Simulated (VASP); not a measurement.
The system is LuGe3O.

```
Lu Ge O
1.0
     4.06586    0.00000    0.00000
     0.00000    4.06586    0.00000
     0.00000    0.00000    5.15076
Lu Ge O
1 3 1
Direct
  0.00000 0.00000 0.00000
  0.00000 0.50000 0.50000
  0.50000 0.00000 0.50000
  0.50000 0.50000 0.10760
  0.50000 0.50000 0.66500
```

The cell was generated, and may not be a known phase.

- Program: VASP 6.6.1
- Task: relaxation of cell and atoms
- Functional: PBE
- Potentials or basis: VASP PAW PBE potentials, release 64 (Lu, Ge_d, O)
- Cutoff: 600 eV
- k mesh: 4 × 4 × 4
- Occupations: gaussian, width 0.1 eV
- Spin: no spin polarisation

At the start: pressure 6.8 GPa; volume 17.03 Å³/atom.

Question: How do energy, volume and symmetry change on relaxing?

Answer: Over 18 steps the energy falls by 198.8 meV/atom and the volume is 17.82 Å³/atom (+4.7 %); space group P4mm (No. 99, to 0.1 Å) before and after.

Step by step:
| step | energy change (eV) | largest force (eV/Å) | pressure (GPa) | volume (Å³) |
| --- | --- | --- | --- | --- |
| 1 | 0.0000 | 0.8007 | 6.85 | 85.15 |
| 2 | -0.2851 | 0.7933 | -2.41 | 94.38 |
| 3 | -0.2872 | 0.7916 | -3.20 | 95.48 |
| 4 | -0.6086 | 0.5333 | -3.59 | 95.31 |
| 5 | 0.9743 | 14.8835 | 10.23 | 92.67 |
| 6 | -0.6810 | 0.5414 | -3.74 | 95.18 |
| 7 | -0.7844 | 2.0669 | -1.43 | 94.25 |
| 8 | -0.8227 | 0.3387 | -3.19 | 94.80 |
| 9 | -0.8391 | 0.8371 | -2.61 | 94.59 |
| 10 | -0.9469 | 0.7747 | 0.59 | 89.25 |
| 11 | -0.9526 | 0.7581 | 2.04 | 87.53 |
| 12 | -0.9770 | 0.4854 | 0.47 | 88.29 |
| 13 | -0.9858 | 0.1596 | 0.89 | 88.00 |
| 14 | -0.9930 | 0.0356 | -0.44 | 89.62 |
| 15 | -0.9931 | 0.0500 | -0.30 | 89.43 |
| 16 | -0.9939 | 0.0830 | 0.10 | 89.10 |
| 17 | -0.9940 | 0.0582 | -0.02 | 89.19 |
| 18 | -0.9942 | 0.0296 | 0.02 | 89.11 |

Final structure:
```cif
data_structure
_symmetry_space_group_name_H-M 'P 1'
_symmetry_Int_Tables_number 1
_cell_length_a 4.5445
_cell_length_b 4.5445
_cell_length_c 4.3150
_cell_angle_alpha 90.000
_cell_angle_beta 90.000
_cell_angle_gamma 90.000
_cell_volume 89.11
loop_
_atom_site_label
_atom_site_type_symbol
_atom_site_fract_x
_atom_site_fract_y
_atom_site_fract_z
_atom_site_occupancy
Lu1 Lu 0.00000 0.00000 0.02017 1
Ge1 Ge 0.00000 0.50000 0.49961 1
Ge2 Ge 0.50000 0.00000 0.49961 1
Ge3 Ge 0.50000 0.50000 0.09564 1
O1 O 0.50000 0.50000 0.65756 1
```

Caveat: the k points lie up to 0.36 Å⁻¹ apart in the final cell, too coarse for converged energies and pressures of a metal; a cell axis changed by over 15 % at a fixed basis, so the end point is rough; an odd number of electrons without spin polarisation forces a metal; a magnetic or distorted state may lie lower.

Time and hardware: the PBE cell relaxation behind this (5 atoms in its input) took 9.5 min of wall time on one MPI rank of Intel Xeon 6975P-C (Granite Rapids). Launch command: `mpirun -np 1 vasp_std > vasp.out`. The host was shared, so the time is rough.
